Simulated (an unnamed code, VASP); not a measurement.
## NiO2 in VASP and in the unnamed code

```xyz
3
Lattice="2.7478 0.0000 0.0000 -1.3739 2.3797 0.0000 0.0000 0.0000 5.1044" Properties=species:S:1:pos:R:3 pbc="T T T"
Ni    0.0000    0.0000    2.5522
O     1.3739    0.7932    3.4459
O     0.0000    1.5865    1.6585
```

Alike in both runs: task single point; functional PBEsol; k mesh 12 × 12 × 6; occupations gaussian, width 0.05 eV; no spin polarisation.

```csv
,VASP,unnamed code
version,VASP 6.6.1,unnamed code
potentials or method,"VASP PAW PBE potentials, release 64 (Ni_sv_GW, O)","scalar-relativistic, plane waves, PAW"
plane-wave cutoff (eV),700,520
valence electrons in the cell,30,30
```

VASP gave:

| Quantity | Value |
| --- | --- |
| gap on the k mesh at the Fermi level (eV) | 1.17 |
| least direct gap on the mesh (eV) | 1.48 |
| pressure (GPa) | 11.9 |
| traceless stress, the component that is largest in VASP (GPa) | -2.33 |
| rms of the force components (eV/Å) | 0.582 |

Q: Which values does the unnamed code return?

A: gap on the k mesh at the Fermi level (eV): 1.18; least direct gap on the mesh (eV): 1.49; pressure (GPa): 11.9; traceless stress, the component that is largest in VASP (GPa): -1.77; rms of the force components (eV/Å): 0.559.

VASP's potentials were made for PBE, not for PBEsol. Atom by atom the forces differ by 0.023 eV/Å (rms over components).

How long it took:

|  | VASP | unnamed code |
| --- | --- | --- |
| wall time | not given | 5.4 s |
| run on | 1 core | 1 thread |
| processor | AMD EPYC 9R45 (Zen 5) | Intel Xeon Platinum 8375C (Ice Lake) |
| launch command | `mpirun -np 1 vasp_std > vasp.out` | `dft run input.yaml --threads 1 --pin off --max-ram 2048MiB --backend cpu --events-out ev --progress --plain --runs-dir out` |

Each run was timed once on a host shared with other jobs, which can slow it. A run may also have computed things that aren't shown. The unnamed code was a development build.
